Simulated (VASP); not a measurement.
Wanted: the native input for a VASP 6.6.1 run.

| Property | Result |
| --- | --- |
| Task | single point |
| Functional | PBE |
| Potentials or basis | VASP PAW PBE potentials, release 64 (Al, O) |
| Cutoff | 520 eV |
| k mesh | 6 × 6 × 1 |
| Occupations | gaussian, width 0.1 eV |
| Spin | no spin polarisation |
| Dipole correction | yes |
| Further INCAR settings | ALGO = Normal; EDIFF = 1e-06; NBANDS = 33 |

The structure of Al12O lies in POSCAR:

```
Al12O
1.0
    5.7135165837      0.0000000000      0.0000000000
   -2.8567582918      4.9480505064      0.0000000000
    0.0000000000      0.0000000000     20.1013782092
Al O
12 1
Direct
    0.3333333333      0.1666666667      0.1989913308
    0.3333333333      0.6666666667      0.1989913308
    0.8333333333      0.1666666667      0.1989913308
    0.8333333333      0.6666666667      0.1989913308
    0.1666666667      0.3333333333      0.3134471539
    0.1666666667      0.8333333333      0.3134471539
    0.6666666667      0.3333333333      0.3134471539
    0.6666666667      0.8333333333      0.3134471539
    0.0000000000      0.0000000000      0.4278999241
    0.0000000000      0.5000000000      0.4278999241
    0.5000000000      0.0000000000      0.4278999241
    0.5000000000      0.5000000000      0.4278999241
    0.3333333333      0.1666666667      0.4702748915
```

The input as run:

INCAR

```
PREC = Accurate ; ENCUT = 520
EDIFF = 1E-6 ; ISMEAR = 0
SIGMA = 0.1 ; LREAL = F
LASPH = T ; NELM = 100
ALGO = Normal ; ISIF = 2
LWAVE = F ; LCHARG = F
LDIPOL = T ; IDIPOL = 3
DIPOL = 0.5 0.5 0.326 ; GGA = PE
NBANDS = 33
```

KPOINTS

```
regular mesh
0
Gamma
  6 6 1
```

Potentials or basis: VASP PAW PBE potentials, release 64 (Al, O).

Command:

```bash
$ cat potpaw_PBE.64/Al/POTCAR potpaw_PBE.64/O/POTCAR > POTCAR
$ mpirun -np 1 vasp_std > vasp.out
```

Results of the run:

The largest force is 0.459 eV/Å and the band gap on the k mesh is zero (bands 21 and 22 overlap by 0.54 eV).

Wall time 6.3 min on 1 thread of Intel(R) Xeon(R) 6975P-C (Granite Rapids), with other jobs on the host, peak memory 0.59 GiB.
